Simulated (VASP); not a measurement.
# Li (Pm-3m) in VASP: notebook

Runs on Li. Level: PBEsol. Tasks: single point, relaxation of cell and atoms.

All numbers are computed with VASP 6.6.1; they aren't measurements. Logs are shortened: lines on timing, memory, paths and dates and some standing lists are left out, and cuts for length are marked.

## Step 1: The cell of the first run

It takes space group Pm-3m (No. 221, cubic). The conventional cell has a = 2.745 Å, b = 2.745 Å, c = 2.745 Å, α = 90.00°, β = 90.00°, γ = 90.00°. Li (site symmetry m-3m) has 6 Li at 2.74 Å within 3.6 Å.

This isn't the form of Li at room conditions, which is bcc.

## Step 2: Single point, PBEsol

INCAR reads:

```
SYSTEM = Li
PREC = Accurate
ENCUT = 750
EDIFF = 1E-6
ISMEAR = 1
SIGMA = 0.05
LREAL = .False.
LASPH = .True.
NELM = 120
ALGO = Normal
ISIF = 2
LWAVE = .False.
LCHARG = .False.
GGA = PS
NBANDS = 8
GGA_COMPAT = .False.
```

KPOINTS reads:

```
regular mesh
0
Gamma
  8 8 8
  0 0 0
```

POSCAR reads:

```
Li
1.0
    2.7446598330      0.0000000000      0.0000000000
    0.0000000000      2.7446598330      0.0000000000
    0.0000000000      0.0000000000      2.7446598330
Li
1
Direct
    0.0000000000      0.0000000000      0.0000000000
```

Potentials or basis: VASP PAW PBE potentials, release 64 (Li_sv).

The run is started by

```bash
$ cat potpaw_PBE.64/Li_sv/POTCAR > POTCAR
$ mpirun -np 1 vasp_std > vasp.out
```

OUTCAR:

```text
SYSTEM = Li
   PREC = Accurate
   ENCUT = 750
   EDIFF = 1E-6
   ISMEAR = 1
   LREAL = .False.
   LASPH = .True.
   NELM = 120
   ISIF = 2
   GGA = PS

 ion  position               nearest neighbor table
   1  0.000  0.000  0.000-

  LATTYP: Found a simple cubic cell.
 ALAT       =     2.7446598330

  Lattice vectors:

 A1 = (   2.7446598330,   0.0000000000,   0.0000000000)
 A2 = (   0.0000000000,   2.7446598330,   0.0000000000)
 A3 = (   0.0000000000,   0.0000000000,   2.7446598330)

Analysis of symmetry for initial positions (statically):
=====================================================================
 Subroutine PRICEL returns:
 Original cell was already a primitive cell.

 Routine SETGRP: Setting up the symmetry group for a
 simple cubic supercell.

 Subroutine GETGRP returns: Found 48 space group operations
 (whereof 48 operations were pure point group operations)
 out of a pool of 48 trial point group operations.

The static configuration has the point symmetry O_h .

Analysis of symmetry for dynamics (positions and initial velocities):
=====================================================================
 Subroutine PRICEL returns:
 Original cell was already a primitive cell.

 Routine SETGRP: Setting up the symmetry group for a
 simple cubic supercell.

 Subroutine GETGRP returns: Found 48 space group operations
 (whereof 48 operations were pure point group operations)
 out of a pool of 48 trial point group operations.

The dynamic configuration has the point symmetry O_h .

 Subroutine INISYM returns: Found 48 space group operations
 (whereof 48 operations are pure point group operations),
 and found     1 'primitive' translations

----------------------------------------------------------------------------------------

                                     Primitive cell

  volume of cell :      20.6760

  direct lattice vectors                    reciprocal lattice vectors
     2.744659833  0.000000000  0.000000000     0.364343875  0.000000000  0.000000000
     0.000000000  2.744659833  0.000000000     0.000000000  0.364343875  0.000000000
     0.000000000  0.000000000  2.744659833     0.000000000  0.000000000  0.364343875

  length of vectors
     2.744659833  2.744659833  2.744659833     0.364343875  0.364343875  0.364343875

  position of ions in fractional coordinates (direct lattice)
     0.000000000  0.000000000  0.000000000

  ion indices of the primitive-cell ions
[... 75 lines left out ...]
   LREAL  =      F    real-space projection
   EDIFFG = 0.1E-04   stopping-criterion for IOM
   NSW    =      0    number of steps for IOM
   IBRION =     -1    ionic relax: 0-MD 1-quasi-New 2-CG
   NFREE  =      0    steps in history (QN), initial steepest desc. (CG)
   ISIF   =      2    stress and relaxation
   ISYM   =      2    0-nonsym 1-usesym 2-fastsym
   POTIM  = 0.5000    time-step for ionic-motion
   TEBEG  =    0.0;   TEEND  =   0.0 temperature during run
   PSTRESS=    0.0 pullay stress
   NELECT =       3.0000    total number of electrons
   NUPDOWN=      -1.0000    fix difference up-down
   EMIN   =  10.00;   EMAX   =-10.00  energy-range for DOS
   EFERMI =   0.00;   METHOD = LEGACY
   ISMEAR =     1;   SIGMA  =   0.05  broadening in eV -4-tet -1-fermi 0-gaus
   EFERMI_NEDOS =   21; number of points for ismear=-14 and -15
   IALGO  =     38    algorithm
   IMIX   =      4    mixing-type and parameters
     AMIX     =   0.40;   BMIX     =  1.00
     AMIX_MAG =   1.60;   BMIX_MAG =  1.00
  volume/ion in A,a.u.               =      20.68       139.53
  Fermi-wavevector in a.u.,A,eV,Ry     =   0.860254  1.625644 10.068815  0.740037
  Thomas-Fermi vector in A             =   1.977731
   LORBIT       =      0    0 simple, 1 ext, 2 COOP (PROOUT), +10 PAW based schemes
   GGA     = PS    functional components
   LHFCALC =     F    Hartree Fock is set to
   AEXX    =    0.0000 exact exchange contribution
   IVDW    =     0    specifies the selected vdW correction
   LEPSILON=     F    determine dielectric tensor
   LRPA    =     F    only Hartree local field effects (RPA)
 non-spin polarized calculation
 Methfessel and Paxton  Order N= 1 SIGMA  =   0.05
  energy-cutoff  :      750.00
  volume of cell :       20.68
 maximum number of plane-waves:       992
 NGX is ok and might be reduce to    28

 number of electron       3.0000002 magnetization

 Free energy of the ion-electron system (eV)
  ---------------------------------------------------
  ext. energy  EPLUGINS =         0.00000000
  ---------------------------------------------------
  free energy    TOTEN  =        -1.84134372 eV

  energy without entropy =       -1.84062456  energy(sigma->0) =       -1.84110400

 E-fermi :   0.3618     XC(G=0):  -6.9679

 val. band max:        0.3428640408   @ k =   0.3750   0.2500   0.1250
 cond. band min:       0.4443801288   @ k =   0.5000   0.1250   0.1250
 fundamental gap:      0.1015160880
 Fermi energy:         0.3618309317

 k-point     1 :       0.0000    0.0000    0.0000
  band No.  band energies     occupation
      1     -45.6361      2.00000
      2      -2.9368      2.00000
      3      12.3944      0.00000
      4      12.3944      0.00000
      5      12.3944      0.00000
      6      14.7315      0.00000
      7      14.7315      0.00000
      8      20.8621      0.00000
[... 243 lines left out ...]
 k-point    24 :       0.5000    0.3750    0.1250
  band No.  band energies     occupation
      1     -45.5952      2.00000
      2       2.7526      0.00000
      3       3.7011      0.00000
      4       8.3233      0.00000
      5       9.1140      0.00000
      6      16.9652      0.00000
      7      17.9841      0.00000
      8      20.5330      0.00000

 [... further k-points ...]

------------------------ aborting loop because EDIFF is reached ----------------------------------------

  FORCE on cell =-STRESS in cart. coord.  units (eV):
  Direction    XX          YY          ZZ          XY          YZ          ZX
  --------------------------------------------------------------------------------------
  -------------------------------------------------------------------------------------
  Total       -0.0160499     -0.0160499     -0.0160499      0.0000000      0.0000000     -0.0000000
  in kB       -1.2437057     -1.2437057     -1.2437057      0.0000000      0.0000000     -0.0000000
  external PRESSURE =      -1.2437057 kB  Pullay stress =       0.0000000 kB

 VOLUME and BASIS-vectors are now :
 -----------------------------------------------------------------------------
  energy-cutoff  :      750.00
  volume of cell :       20.68
      direct lattice vectors                 reciprocal lattice vectors
     2.744659833  0.000000000  0.000000000     0.364343875  0.000000000  0.000000000
     0.000000000  2.744659833  0.000000000     0.000000000  0.364343875  0.000000000
     0.000000000  0.000000000  2.744659833     0.000000000  0.000000000  0.364343875

 POSITION                                       TOTAL-FORCE (eV/Angst)
 -----------------------------------------------------------------------------------
      0.00000      0.00000      0.00000         0.000000      0.000000      0.000000
 -----------------------------------------------------------------------------------
    total drift:                               -0.000000     -0.000000     -0.000000

  FREE ENERGIE OF THE ION-ELECTRON SYSTEM (eV)
  ---------------------------------------------------
  free  energy   TOTEN  =        -1.8413437222 eV

  energy  without entropy=       -1.8406245611  energy(sigma->0) =       -1.84110400
```

stdout:

```text
POSCAR found type information on POSCAR Li
 POSCAR found :  1 types and       1 ions
 scaLAPACK will be used
 -----------------------------------------------------------------------------
|                                                                             |
|                                                                             |
|     You enforced a specific xc type in the INCAR file but a different       |
|     I HOPE YOU KNOW WHAT YOU ARE DOING!                                     |
|                                                                             |
 -----------------------------------------------------------------------------

 LDA part: xc-table for (Slater+PW92), standard interpolation
 POSCAR, INCAR and KPOINTS ok, starting setup
 FFT: planning ... GRIDC
 FFT: planning ... GRID_SOFT
 FFT: planning ... GRID
 WAVECAR not read
 entering main loop
```

Wall time 7.2 s (1 thread of Intel Xeon 8481C, shared host); peak memory 0.14 GiB.

Results:

- Free energy: -1.8413 eV
- Pressure: -0.1 GPa
- Band gap on the k mesh: zero (an odd number of electrons rules out a gap without spin polarisation)

Caveat: the PAW data sets were made with another functional, which shifts forces and pressure a little.

## Step 3: Relaxation of cell and atoms, PBEsol

INCAR reads:

```
SYSTEM = Li
PREC = Accurate
ENCUT = 750
EDIFF = 1E-7
ISMEAR = 1
SIGMA = 0.05
LREAL = .FALSE.
LASPH = .TRUE.
NELM = 120
ALGO = Normal
ISIF = 3
LWAVE = .FALSE.
LCHARG = .FALSE.
GGA = PS
IBRION = 2
NSW = 80
EDIFFG = -0.01
GGA_COMPAT = .FALSE.
NELMIN = 4
```

KPOINTS reads:

```
Automatic mesh
0
G
  8 8 8
  0 0 0
```

POSCAR is that of step 2.

Potentials or basis: VASP PAW PBE potentials, release 64 (Li_sv).

The run is started by

```bash
$ cat potpaw_PBE.64/Li_sv/POTCAR > POTCAR
$ mpirun -np 1 vasp_std > vasp.out
```

Run time: 10 s. Hardware: 1 thread of Intel Xeon (Emerald Rapids), shared host; peak memory 0.14 GiB.

The run converged. Its results:

| Property | Result |
| --- | --- |
| Free energy | -1.8414 eV |
| Relaxed volume | 20.47 Å³/atom |
| Relaxed cell | a = 2.736 Å, b = 2.736 Å, c = 2.736 Å, α = 90.00°, β = 90.00°, γ = 90.00° |
| Space group after relaxing (to 0.1 Å) | Pm-3m (No. 221) |
| Energy gained by relaxing | 0.1 meV/atom |
| Ionic steps | 3 |
| Pressure after relaxing | 0.0 GPa |
| Band gap on the k mesh | zero (an odd number of electrons rules out a gap without spin polarisation) |

Final structure:
```
CELL_PARAMETERS angstrom
2.73564 0.00000 0.00000
0.00000 2.73564 0.00000
0.00000 0.00000 2.73564
ATOMIC_POSITIONS crystal
Li 0.00000 0.00000 0.00000
```

Levels at points of the mesh, in eV from the Fermi level:
```tsv
k point	band 1	band 2	band 3	band 4	band 5
(0.00, 0.00, 0.00)	-45.99	-3.31	12.11	12.11	12.11
(0.50, 0.00, 0.00)	-45.96	-0.53	2.18	15.03	15.03
(0.50, 0.50, 0.00)	-45.94	3.34	3.34	5.85	8.49
(0.50, 0.50, 0.50)	-45.92	6.84	6.84	6.84	10.26
```

Caveat: the PAW data sets were made with another functional, which shifts forces and pressure a little.

## Step 4: Single point, PBEsol

INCAR reads:

```
PREC = Accurate
ENCUT = 750
EDIFF = 1E-6
ISMEAR = 1
SIGMA = 0.05
LREAL = False
LASPH = True
NELM = 120
ALGO = Normal
ISIF = 2
LWAVE = False
LCHARG = False
GGA = PS
NBANDS = 8
GGA_COMPAT = False
```

KPOINTS reads:

```
Automatic mesh
0
Gamma
  8 8 8
```

POSCAR is that of step 3.

The run is started by

```bash
$ cat potpaw_PBE.64/Li_sv/POTCAR > POTCAR
$ mpirun -np 1 vasp_std > vasp.out
```

Run time: 12 s. Hardware: 1 thread of Intel Xeon 8481C, shared host; peak memory 0.14 GiB.

It converged, with:

```yaml
Free_energy: -1.8413 eV
Pressure: -0.1 GPa
Band_gap_on_the_k_mesh: zero (an odd number of electrons rules out a gap without spin polarisation)
```

Levels at points of the mesh, in eV from the Fermi level:
```
           k point  band 1  band 2  band 3  band 4  band 5
(0.00, 0.00, 0.00)  -46.00   -3.30   12.03   12.03   12.03
(0.50, 0.00, 0.00)  -45.98   -0.52    2.15   14.93   14.93
(0.50, 0.50, 0.00)  -45.96    3.32    3.32    5.82    8.41
(0.50, 0.50, 0.50)  -45.94    6.80    6.80    6.80   10.20
```

Caveat: the PAW data sets were made with another functional, which shifts forces and pressure a little.

The gap in the log of VASP goes by the Fermi energy; the results here count the filled bands.